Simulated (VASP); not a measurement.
Write the native input for VASP 6.6.1 that does the following.

- Task: single point
- Functional: PBE
- Potentials or basis: VASP PAW PBE potentials, release 64 (B, N)
- Cutoff: 520 eV
- k mesh: 10 × 10 × 2
- Occupations: gaussian, width 0.05 eV
- Spin: no spin polarisation
- Dipole correction: no
- Further INCAR settings: ALGO = Normal; EDIFF = 1e-06; NBANDS = 36

The structure of BN lies in POSCAR:

```
BN
1.0
   -2.5539396017      0.0000000000      0.0000000000
    1.2769698009     -2.2117765748      0.0000000000
   -2.8731820519      1.6588324311     12.6805650000
B N
6 6
Direct
    0.1615523333      0.8384476667      0.2290413333
   -0.0884476667      1.0884476667      0.5623746667
   -0.3384476667      1.3384476667      0.8957080000
    0.6198856667      0.3801143333      0.0623746667
    0.3698856667      0.6301143333      0.3957080000
    0.1198856667      0.8801143333      0.7290413333
    0.2551643333      0.7448356667      0.1042253333
    0.0051643333      0.9948356667      0.4375586667
   -0.2448356667      1.2448356667      0.7708920000
   -0.0365023333      1.0365023333      0.9375586667
    0.4634976667      0.5365023333      0.2708920000
    0.2134976667      0.7865023333      0.6042253333
```

This cell differs from its parent crystal: the part above a cut slid along it.

The input as run:

INCAR

```
PREC = Accurate
ENCUT = 520
EDIFF = 1E-6
ISMEAR = 0
SIGMA = 0.05
LREAL = False
LASPH = True
NELM = 100
ALGO = Normal
ISIF = 2
LWAVE = False
LCHARG = False
GGA = PE
NBANDS = 36
```

KPOINTS

```
regular mesh
0
Gamma
  10 10 2
```

Potentials or basis: VASP PAW PBE potentials, release 64 (B, N).

Launch:

```console
$ cat potpaw_PBE.64/B/POTCAR potpaw_PBE.64/N/POTCAR > POTCAR
$ mpirun -np 1 vasp_std > vasp.out
```

Results of the run:

```json
{
  "Pressure": "0.1 GPa",
  "Largest force": "2.442 eV/Å",
  "Band gap on the k mesh": "2.49 eV (least direct gap 3.75 eV)"
}
```

Caveat: the cell differs from its parent crystal (the part above a cut slid along it); the stress differs along the axes, from -6 to 7 GPa; forces of over 1 eV/Å act on the atoms, so gaps and moduli don't describe the material at rest.

Wall time 2.4 min on 1 thread of Intel(R) Xeon(R) Platinum 8124M CPU @ 3.00GHz (Skylake/Cascade Lake), on a shared host, peak memory 0.25 GiB.
